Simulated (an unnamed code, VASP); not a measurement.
**GaN in VASP and in the unnamed code**

```xyz
72
Lattice="9.5670 0.0000 0.0000 0.0000 10.3700 0.0000 0.0000 0.0000 21.9441" Properties=species:S:1:pos:R:3 pbc="T T T"
Ga    1.5945    0.0000    2.5000
Ga    0.0000    2.5925    3.4206
Ga    0.0000    0.0644    5.3010
Ga    1.5945    2.6656    6.1724
Ga    1.5946    0.0435    8.1451
Ga    0.0001    2.8103    8.7187
Ga    1.5945    5.1850    2.5000
Ga    0.0000    7.7775    3.4206
Ga    0.0000    5.2494    5.3009
Ga    1.5945    7.8504    6.1725
Ga    1.5944    5.2285    8.1455
Ga   -0.0001    7.9962    8.7192
Ga    4.7835    0.0000    2.5000
Ga    3.1890    2.5925    3.4206
Ga    3.1890    0.0644    5.3010
Ga    4.7835    2.6654    6.1723
Ga    4.7836    0.0436    8.1455
Ga    3.1890    2.8107    8.7187
Ga    4.7835    5.1850    2.5000
Ga    3.1890    7.7775    3.4206
Ga    3.1890    5.2494    5.3009
Ga    4.7835    7.8506    6.1723
Ga    4.7835    5.2285    8.1451
Ga    3.1890    7.9958    8.7189
Ga    7.9725    0.0000    2.5000
Ga    6.3780    2.5925    3.4206
Ga    6.3781    0.0644    5.3010
Ga    7.9725    2.6655    6.1724
Ga    7.9724    0.0435    8.1453
Ga    6.3781    2.8111    8.7188
Ga    7.9725    5.1850    2.5000
Ga    6.3780    7.7775    3.4206
Ga    6.3781    5.2494    5.3008
Ga    7.9726    7.8504    6.1724
Ga    7.9727    5.2285    8.1453
Ga    6.3780    7.9954    8.7189
N     1.5945    1.9547    2.5000
N     0.0000    4.5472    3.4206
N     0.0000    2.0046    5.3255
N     1.5945    4.6105    6.1932
N     1.5946    1.9894    8.0897
N     0.0001    4.6167    8.9651
N     1.5945    7.1397    2.5000
N     0.0000    9.7322    3.4206
N     0.0000    7.1896    5.3255
N     1.5945    9.7952    6.1931
N     1.5943    7.1746    8.0902
N     0.0000    9.8027    8.9655
N     4.7835    1.9547    2.5000
N     3.1890    4.5472    3.4206
N     3.1890    2.0046    5.3255
N     4.7836    4.6103    6.1930
N     4.7837    1.9896    8.0899
N     3.1890    4.6171    8.9649
N     4.7835    7.1397    2.5000
N     3.1890    9.7322    3.4206
N     3.1890    7.1897    5.3255
N     4.7836    9.7954    6.1931
N     4.7834    7.1744    8.0898
N     3.1891    9.8023    8.9652
N     7.9725    1.9547    2.5000
N     6.3780    4.5472    3.4206
N     6.3780    2.0047    5.3254
N     7.9725    4.6104    6.1931
N     7.9724    1.9895    8.0898
N     6.3781    4.6175    8.9651
N     7.9725    7.1397    2.5000
N     6.3780    9.7322    3.4206
N     6.3780    7.1896    5.3255
N     7.9726    9.7953    6.1931
N     7.9727    7.1745    8.0900
N     6.3780    9.8019    8.9650
```

Alike in both runs: task single point; functional PBE; k mesh 1 × 1 × 1; occupations gaussian, width 0.03 eV; no spin polarisation.

```csv
,VASP,unnamed code
version,VASP 6.6.1,unnamed code
potentials or method,"VASP PAW PBE potentials, release 64 (Ga_d, N)","scalar-relativistic, plane waves, PAW"
plane-wave cutoff (eV),520,420
valence electrons in the cell,648,648
```

|  | VASP | unnamed code | unnamed code less VASP |
| --- | --- | --- | --- |
| rms of the force components (eV/Å) | 0.520 | 0.520 | +0.0008 |

The unnamed code's warnings: near symmetry operation missed by atoms.

Cost of the runs:

- unnamed code: 6.6 s of wall time on 1 NVIDIA H100 GPU, with 4 threads of an AMD EPYC 7R13 (Zen 3).

Each time is that of a single run on a shared host, so it is rough. A time includes anything else that the run computed. The unnamed code was a development build. These times show the scale of the cost.
